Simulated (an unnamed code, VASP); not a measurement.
# Cs3AlAg: VASP beside the unnamed code

File INCAR:

```
PREC     = Accurate       # precision mode
ENCUT    = 600            # plane-wave cutoff, eV
EDIFF    = 1E-6           # SCF threshold, eV
ISMEAR   = 0              # smearing method
SIGMA    = 0.1            # smearing width, eV
LREAL    = False          # projectors in reciprocal space
LASPH    = True           # aspherical terms in the spheres
NELM     = 80             # most SCF steps
ALGO     = Fast           # electronic algorithm
ISIF     = 3              # what is computed and relaxed
LWAVE    = False          # write WAVECAR
LCHARG   = False          # write CHGCAR
GGA      = PE             # functional
IBRION   = 2              # ionic algorithm
NSW      = 100            # ionic steps
EDIFFG   = -0.01          # ionic threshold
```

Contents of KPOINTS:

```
Automatic mesh
0
Gamma
  6 6 6
```

Contents of POSCAR:

```
Cs3AlAg
1.0
    7.1801704892      0.0000000000      0.0000000000
    0.0000000000      7.1801704892      0.0000000000
    0.0000000000      0.0000000000      7.1801704892
Cs Al Ag
3 1 1
Direct
    0.0000000000      0.5000000000      0.5000000000
    0.5000000000      0.0000000000      0.5000000000
    0.5000000000      0.5000000000      0.0000000000
    0.5000000000      0.5000000000      0.5000000000
    0.0000000000      0.0000000000      0.0000000000
```

Input for the unnamed code:

```yaml
crystal:
  lattice:
    - [7.1801704892, 0.0, 0.0]
    - [0.0, 7.1801704892, 0.0]
    - [0.0, 0.0, 7.1801704892]
  atoms:
    - { symbol: Cs, position: [0.0, 0.5, 0.5] }
    - { symbol: Cs, position: [0.5, 0.0, 0.5] }
    - { symbol: Cs, position: [0.5, 0.5, 0.0] }
    - { symbol: Al, position: [0.5, 0.5, 0.5] }
    - { symbol: Ag, position: [0.0, 0.0, 0.0] }
basis:
  ecutwfc: 420
kpoints:
  mp_grid: { grid: [6, 6, 6] }
hamiltonian:
  xc: pbe
scf:
  occupations: { method: gaussian, width: 0.1 }
output:
  forces: true
  stress: true
  eigenvalues: true
  write_density: true
  write_potential: true
  elf: true
  volumetric_format: npy
relax:
  adjacent_minimum: "off"
  f_tol: 0.01
  max_steps: 80
  cell: { stress_tol: 0.05 }
```

Alike in both runs: task relaxation of cell and atoms; functional PBE; k mesh 6 × 6 × 6; occupations gaussian, width 0.1 eV; no spin polarisation.

|  | VASP | unnamed code |
| --- | --- | --- |
| version | VASP 6.6.1 | unnamed code |
| potentials or method | VASP PAW PBE potentials, release 64 (Cs_sv, Al, Ag) | scalar-relativistic, plane waves, PAW |
| plane-wave cutoff (eV) | 600 | 420 |
| valence electrons in the cell | 41 | 49 |

The unnamed code gave:

```
gap on the k mesh at the Fermi level, each at its own relaxed structure (eV)  : none
relaxed volume (Å³/atom)                                                      : 74.03
relaxed length of the cell vector where the two differ most in proportion (Å) : 7.180
```

**Question.** Estimate VASP's values.

**Answer.** gap on the k mesh at the Fermi level, each at its own relaxed structure (eV): none; relaxed volume (Å³/atom): 73.90; relaxed length of the cell vector where the two differ most in proportion (Å): 7.176.

A gap of «none» marks a metal or a gap that the smearing closes. VASP's potentials hold 41 valence electrons a cell and the unnamed code's 49, so a difference there can come from the potentials and not from the codes.

Spin-orbit coupling is off throughout.

Run times:

|  | VASP | unnamed code |
| --- | --- | --- |
| wall time | not given | 37 s |
| run on | 1 core | 1 thread |
| processor | Intel Xeon 8259CL | Arm Neoverse V1 |
| launch command | `mpirun -np 1 vasp_std > vasp.out` | `dft run input.yaml --threads 1 --pin off --max-ram 2560MiB --backend cpu --events-out ev --progress --plain --runs-dir out` |

Each run was timed once on a host shared with other jobs, which can slow it. The unnamed code's time covers its whole relaxation, of 2 steps. The unnamed code was a development build. These times show the scale of the cost.
